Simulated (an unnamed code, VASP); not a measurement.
One calculation of Te2Mo, two programs

Contents of POSCAR:

```
Te2Mo
1.0
    6.3616090156      0.0000000000      0.0000000000
    0.0000000000      3.4804030600      0.0000000000
   -0.0857412231      0.0000000000     36.1758904685
Te Mo
4 2
Direct
    0.0791521300      0.7500000000      0.4434726800
    0.9208478700      0.2500000000      0.5565273200
    0.5707489000      0.2500000000      0.4592964200
    0.4292511000      0.7500000000      0.5407035800
    0.8186524400      0.7500000000      0.5025346300
    0.1813475600      0.2500000000      0.4974653700
```

The input INCAR.step1:

```
SYSTEM = Te2Mo
  PREC = Accurate
  ENCUT = 520
  ISMEAR = -1
  SIGMA = 0.05
  LREAL = .False.
  LASPH = .True.
  NELM = 80
  NBANDS = 35
  GGA = PE
  ALGO = Normal
  EDIFF = 1E-4
  LWAVE = .True.
  LCHARG = .False.
```

INCAR.step2

```
SYSTEM = Te2Mo
  PREC = Accurate
  ENCUT = 520
  EDIFF = 1E-6
  ISMEAR = -1
  SIGMA = 0.05
  LREAL = .False.
  LASPH = .True.
  NELM = 80
  ALGO = Normal
  ISIF = 2
  LWAVE = .False.
  LCHARG = .False.
  METAGGA = R2SCAN
  LMIXTAU = .True.
  NBANDS = 35
  ISTART = 1
```

The input KPOINTS:

```
Automatic mesh
0
Gamma
  6 10 1
  0 0 0
```

Input for the unnamed code:

```yaml
crystal:
  lattice:
    - [6.3616090156, 0.0, 0.0]
    - [0.0, 3.48040306, 0.0]
    - [-0.0857412231, 0.0, 36.1758904685]
  atoms:
    - { symbol: Te, position: [0.07915213, 0.75, 0.44347268] }
    - { symbol: Te, position: [0.92084787, 0.25, 0.55652732] }
    - { symbol: Te, position: [0.5707489, 0.25, 0.45929642] }
    - { symbol: Te, position: [0.4292511, 0.75, 0.54070358] }
    - { symbol: Mo, position: [0.81865244, 0.75, 0.50253463] }
    - { symbol: Mo, position: [0.18134756, 0.25, 0.49746537] }
basis:
  ecutwfc: 500
kpoints:
  mp_grid: { grid: [6, 10, 1] }
hamiltonian:
  xc: r2scan
scf:
  occupations: { method: fermi_dirac, width: 0.05 }
output:
  forces: true
  stress: true
  eigenvalues: true
```

Alike in both runs: task single point; functional r2SCAN; k mesh 6 × 10 × 1; occupations fermi-dirac, width 0.05 eV; no spin polarisation.

```csv
,VASP,unnamed code
version,VASP 6.6.1,unnamed code
potentials or method,"VASP PAW PBE potentials, release 64 (Te, Mo_sv)","scalar-relativistic, plane waves, PAW"
plane-wave cutoff (eV),520,500
valence electrons in the cell,52,92
```

VASP gave:

* gap on the k mesh at the Fermi level (eV): none
* rms of the force components (eV/Å): 0.030

Q: Which values does the unnamed code return?

A: gap on the k mesh at the Fermi level (eV): none; rms of the force components (eV/Å): 0.028.

VASP's potentials were made for PBE, not for r2SCAN. Atom by atom the forces differ by 0.012 eV/Å (rms over components). A gap of «none» marks a metal or a gap that the smearing closes. With one functional, cell and mesh, what is left measures potentials, basis and numerics. VASP's potentials hold 52 valence electrons a cell and the unnamed code's 92, so a difference there can come from the potentials and not from the codes.

Spin-orbit coupling is off throughout.

Run times:

- unnamed code: 83 s of wall time on 1 thread of an Intel Xeon 6975P-C (Granite Rapids), started by `dft run input.yaml --threads 1 --pin off --max-ram 2560MiB --backend cpu --events-out ev --progress --plain --runs-dir out`.

Each run was timed once on a shared host, so it is rough. A time includes anything else that the run computed. The unnamed code was a development build. These times show the scale of the cost.
